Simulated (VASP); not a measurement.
# Cr (Im-3m) in VASP: notebook

The runs below take Cr through single point, with LDA.

All numbers are computed with VASP 6.6.1; they aren't measurements. Logs are shortened: lines on timing, memory, paths and dates and some standing lists are left out, and cuts for length are marked.

**1. The cell of the first run**

It takes space group Im-3m (No. 229, cubic). Conventional cell: a = 2.788 Å, b = 2.788 Å, c = 2.788 Å, α = 90.00°, β = 90.00°, γ = 90.00°. Cr (site symmetry m-3m) has 14 Cr at 2.41 to 2.79 Å within 3.2 Å.

**2. Single point, LDA**

File INCAR:

```
SYSTEM = Cr
PREC = Accurate
ENCUT = 520
EDIFF = 1E-7
ISMEAR = 1
SIGMA = 0.1
LREAL = .False.
LASPH = .True.
NELM = 60
ALGO = Normal
ISIF = 2
LWAVE = .False.
LCHARG = .False.
NBANDS = 12
```

File KPOINTS:

```
Automatic mesh
0
Gamma
  16 16 16
  0 0 0
```

File POSCAR:

```
Cr
1.0
   -1.3942485114      1.3942485114      1.3942485114
    1.3942485114     -1.3942485114      1.3942485114
    1.3942485114      1.3942485114     -1.3942485114
Cr
1
Direct
    0.0000000000      0.0000000000      0.0000000000
```

Potentials or basis: VASP PAW LDA potentials, release 64 (Cr_pv).

On the command line:

```console
cat potpaw_LDA.64/Cr_pv/POTCAR > POTCAR
mpirun -np 1 vasp_std > vasp.out
```

OUTCAR:

```text
SYSTEM = Cr
   PREC = Accurate
   ENCUT = 520
   EDIFF = 1E-7
   ISMEAR = 1
   LREAL = .False.
   LASPH = .True.
   NELM = 60
   ISIF = 2

 ion  position               nearest neighbor table
   1  0.000  0.000  0.000-

  LATTYP: Found a body centered cubic cell.
 ALAT       =     2.7884970228

  Lattice vectors:

 A1 = (  -1.3942485114,   1.3942485114,   1.3942485114)
 A2 = (   1.3942485114,  -1.3942485114,   1.3942485114)
 A3 = (   1.3942485114,   1.3942485114,  -1.3942485114)

Analysis of symmetry for initial positions (statically):
=====================================================================
 Subroutine PRICEL returns:
 Original cell was already a primitive cell.

 Routine SETGRP: Setting up the symmetry group for a
 body centered cubic supercell.

 Subroutine GETGRP returns: Found 48 space group operations
 (whereof 48 operations were pure point group operations)
 out of a pool of 48 trial point group operations.

The static configuration has the point symmetry O_h .

Analysis of symmetry for dynamics (positions and initial velocities):
=====================================================================
 Subroutine PRICEL returns:
 Original cell was already a primitive cell.

 Routine SETGRP: Setting up the symmetry group for a
 body centered cubic supercell.

 Subroutine GETGRP returns: Found 48 space group operations
 (whereof 48 operations were pure point group operations)
 out of a pool of 48 trial point group operations.

The dynamic configuration has the point symmetry O_h .

 Subroutine INISYM returns: Found 48 space group operations
 (whereof 48 operations are pure point group operations),
 and found     1 'primitive' translations

----------------------------------------------------------------------------------------

                                     Primitive cell

  volume of cell :      10.8413

  direct lattice vectors                    reciprocal lattice vectors
    -1.394248511  1.394248511  1.394248511     0.000000000  0.358616126  0.358616126
     1.394248511 -1.394248511  1.394248511     0.358616126  0.000000000  0.358616126
     1.394248511  1.394248511 -1.394248511     0.358616126  0.358616126  0.000000000

  length of vectors
     2.414909260  2.414909260  2.414909260     0.507159789  0.507159789  0.507159789

  position of ions in fractional coordinates (direct lattice)
     0.000000000  0.000000000  0.000000000

  ion indices of the primitive-cell ions
   primitive index   ion index
                 1           1

----------------------------------------------------------------------------------------

 KPOINTS: Automatic mesh

Automatic generation of k-mesh.
 Grid dimensions read from file:
 generate k-points for:   16   16   16

 Generating k-lattice:

  Cartesian coordinates                     Fractional coordinates (reciprocal lattice)
     0.000000000  0.022413508  0.022413508     0.062500000  0.000000000  0.000000000
     0.022413508  0.000000000  0.022413508     0.000000000  0.062500000  0.000000000
     0.022413508  0.022413508  0.000000000     0.000000000  0.000000000  0.062500000

  Length of vectors
     0.031697487  0.031697487  0.031697487

  Shift w.r.t. Gamma in fractional coordinates (k-lattice)
     0.000000000  0.000000000  0.000000000

 Subroutine IBZKPT returns following result:
 ===========================================

 Found    145 irreducible k-points:

 Following reciprocal coordinates:
            Coordinates               Weight
  0.000000  0.000000  0.000000      1.000000
  0.062500  0.000000  0.000000     12.000000
  0.125000  0.000000  0.000000     12.000000
  0.187500  0.000000  0.000000     12.000000
  0.250000  0.000000  0.000000     12.000000
  0.312500  0.000000  0.000000     12.000000
[... 16 lines left out ...]
  0.187500  0.187500  0.000000     24.000000
  0.250000  0.187500  0.000000     48.000000
 [... further k-points ...]
   k-points           NKPTS =    145   k-points in BZ     NKDIM =    145   number of bands    NBANDS=     12
   number of dos      NEDOS =    301   number of ions     NIONS =      1
   total plane-waves  NPLWV =   5832
   dimension x,y,z NGX =    18 NGY =   18 NGZ =   18
   dimension x,y,z NGXF=    36 NGYF=   36 NGZF=   36
   ions per type =               1
   NGX,Y,Z   is equivalent  to a cutoff of  12.39, 12.39, 12.39 a.u.
   NGXF,Y,Z  is equivalent  to a cutoff of  24.78, 24.78, 24.78 a.u.
 SYSTEM =  Cr
   PREC   = accura    normal or accurate (medium, high low for compatibility)
   ISTART =      0    job   : 0-new  1-cont  2-samecut
   ICHARG =      2    charge: 1-file 2-atom 10-const
   ISPIN  =      1    spin polarized calculation?
   LNONCOLLINEAR =      F non collinear calculations
   LSORBIT =      F    spin-orbit coupling
   LASPH  =      T    aspherical Exc in radial PAW
   ENCUT  =  520.0 eV  38.22 Ry    6.18 a.u.   4.49  4.49  4.49*2*pi/ulx,y,z
   NELM   =     60;   NELMIN=  2; NELMDL= -5     # of ELM steps
   EDIFF  = 0.1E-06   stopping-criterion for ELM
   LREAL  =      F    real-space projection
   EDIFFG = 0.1E-05   stopping-criterion for IOM
   NSW    =      0    number of steps for IOM
   IBRION =     -1    ionic relax: 0-MD 1-quasi-New 2-CG
   NFREE  =      0    steps in history (QN), initial steepest desc. (CG)
   ISIF   =      2    stress and relaxation
   ISYM   =      2    0-nonsym 1-usesym 2-fastsym
   POTIM  = 0.5000    time-step for ionic-motion
   TEBEG  =    0.0;   TEEND  =   0.0 temperature during run
   PSTRESS=    0.0 pullay stress
   NELECT =      12.0000    total number of electrons
   NUPDOWN=      -1.0000    fix difference up-down
   EMIN   =  10.00;   EMAX   =-10.00  energy-range for DOS
   EFERMI =   0.00;   METHOD = LEGACY
   ISMEAR =     1;   SIGMA  =   0.10  broadening in eV -4-tet -1-fermi 0-gaus
   EFERMI_NEDOS =   21; number of points for ismear=-14 and -15
   IALGO  =     38    algorithm
   IMIX   =      4    mixing-type and parameters
     AMIX     =   0.40;   BMIX     =  1.00
     AMIX_MAG =   1.60;   BMIX_MAG =  1.00
  volume/ion in A,a.u.               =      10.84        73.16
  Fermi-wavevector in a.u.,A,eV,Ry     =   1.693460  3.200176 39.018901  2.867808
  Thomas-Fermi vector in A             =   2.774862
   LORBIT       =      0    0 simple, 1 ext, 2 COOP (PROOUT), +10 PAW based schemes
   GGA     = CA    functional components
   LHFCALC =     F    Hartree Fock is set to
   AEXX    =    0.0000 exact exchange contribution
   IVDW    =     0    specifies the selected vdW correction
   LEPSILON=     F    determine dielectric tensor
   LRPA    =     F    only Hartree local field effects (RPA)
 non-spin polarized calculation
 Methfessel and Paxton  Order N= 1 SIGMA  =   0.10
  energy-cutoff  :      520.00
  volume of cell :       10.84
 maximum number of plane-waves:       321
 NGX is ok and might be reduce to    18
   NGX =  9   NGY =  9   NGZ =  9

 number of electron      12.0000011 magnetization

 Free energy of the ion-electron system (eV)
  ---------------------------------------------------
  ext. energy  EPLUGINS =         0.00000000
  ---------------------------------------------------
  free energy    TOTEN  =       -10.62992669 eV

  energy without entropy =      -10.62919293  energy(sigma->0) =      -10.62968210

 E-fermi :  11.6877     XC(G=0): -14.3775

 val. band max:       11.6875603001   @ k =  -0.1875   0.1875   0.1250
 cond. band min:      11.6905455197   @ k =  -0.3125   0.3125   0.1875
 fundamental gap:      0.0029852196
 Fermi energy:        11.6877345228

 k-point     1 :       0.0000    0.0000    0.0000
  band No.  band energies     occupation
      1     -30.5149      2.00000
      2     -30.5149      2.00000
      3     -30.5149      2.00000
      4       3.7268      2.00000
      5      10.7233      2.00000
      6      10.7233      2.00000
      7      10.7233      2.00000
      8      12.9017     -0.00000
      9      12.9017     -0.00000
     10      17.1141      0.00000
     11      34.5532      0.00000
     12      34.5532      0.00000

 k-point     2 :       0.0625    0.0000    0.0000
  band No.  band energies     occupation
      1     -30.5611      2.00000
      2     -30.5288      2.00000
      3     -30.5152      2.00000
      4       3.9091      2.00000
      5      10.6499      2.00000
      6      10.7113      2.00000
      7      10.8512      2.00000
      8      12.8188     -0.00000
      9      12.9067     -0.00000
     10      17.1140      0.00000
     11      34.2094      0.00000
     12      34.5211      0.00000

 k-point     3 :       0.1250    0.0000    0.0000
  band No.  band energies     occupation
      1     -30.6916      2.00000
      2     -30.5682      2.00000
      3     -30.5162      2.00000
      4       4.4333      2.00000
      5      10.4455      2.00000
      6      10.6498      2.00000
      7      11.2242      2.00000
      8      12.6413     -0.00000
      9      12.9249     -0.00000
     10      17.1139      0.00000
     11      33.1908      0.00000
     12      34.2619      0.00000
[... 286 lines left out ...]
 k-point    23 :       0.1875    0.1875    0.0000
  band No.  band energies     occupation
      1     -31.2988      2.00000
      2     -30.7838      2.00000
      3     -30.5969      2.00000
      4       7.3094      2.00000
      5       9.5337      2.00000
      6       9.8715      2.00000
      7      12.4037     -0.00000
      8      13.3021     -0.00000
      9      14.1339      0.00000
     10      17.1137      0.00000
     11      28.2837      0.00000
     12      29.1254      0.00000

 k-point    24 :       0.2500    0.1875    0.0000
  band No.  band energies     occupation
      1     -31.4143      2.00000
      2     -30.8784      2.00000
      3     -30.6118      2.00000
      4       7.8050      2.00000
      5       9.2976      2.00000
      6      10.0150      2.00000
      7      12.5534     -0.00000
      8      13.4047     -0.00000
      9      15.2748      0.00000
     10      17.1137      0.00000
     11      26.2892      0.00000
     12      27.9203      0.00000

 [... further k-points ...]

------------------------ aborting loop because EDIFF is reached ----------------------------------------

  FORCE on cell =-STRESS in cart. coord.  units (eV):
  Direction    XX          YY          ZZ          XY          YZ          ZX
  --------------------------------------------------------------------------------------
  -------------------------------------------------------------------------------------
  Total       -0.0031813     -0.0031813     -0.0031813     -0.0000000      0.0000000     -0.0000000
  in kB       -0.4701483     -0.4701483     -0.4701483     -0.0000000      0.0000000     -0.0000000
  external PRESSURE =      -0.4701483 kB  Pullay stress =       0.0000000 kB

 VOLUME and BASIS-vectors are now :
 -----------------------------------------------------------------------------
  energy-cutoff  :      520.00
  volume of cell :       10.84
      direct lattice vectors                 reciprocal lattice vectors
    -1.394248511  1.394248511  1.394248511     0.000000000  0.358616126  0.358616126
     1.394248511 -1.394248511  1.394248511     0.358616126  0.000000000  0.358616126
     1.394248511  1.394248511 -1.394248511     0.358616126  0.358616126  0.000000000

 POSITION                                       TOTAL-FORCE (eV/Angst)
 -----------------------------------------------------------------------------------
      0.00000      0.00000      0.00000         0.000000      0.000000     -0.000000
 -----------------------------------------------------------------------------------
    total drift:                                0.000000      0.000000      0.000000

  FREE ENERGIE OF THE ION-ELECTRON SYSTEM (eV)
  ---------------------------------------------------
  free  energy   TOTEN  =       -10.6299266889 eV

  energy  without entropy=      -10.6291929298  energy(sigma->0) =      -10.62968210
```

Wall time 8.5 s (1 thread of Intel Xeon Platinum 8488C (Sapphire Rapids), shared host); peak memory 0.12 GiB.

What came out:

* Free energy: -10.6299 eV
* Pressure: 0.0 GPa
* Band gap on the k mesh: zero (band 6 reaches 14.43 eV, above the bottom of band 7 at 10.72 eV)

Caveat: the run has no spin polarisation.

(Continued in part 2 of 2.)
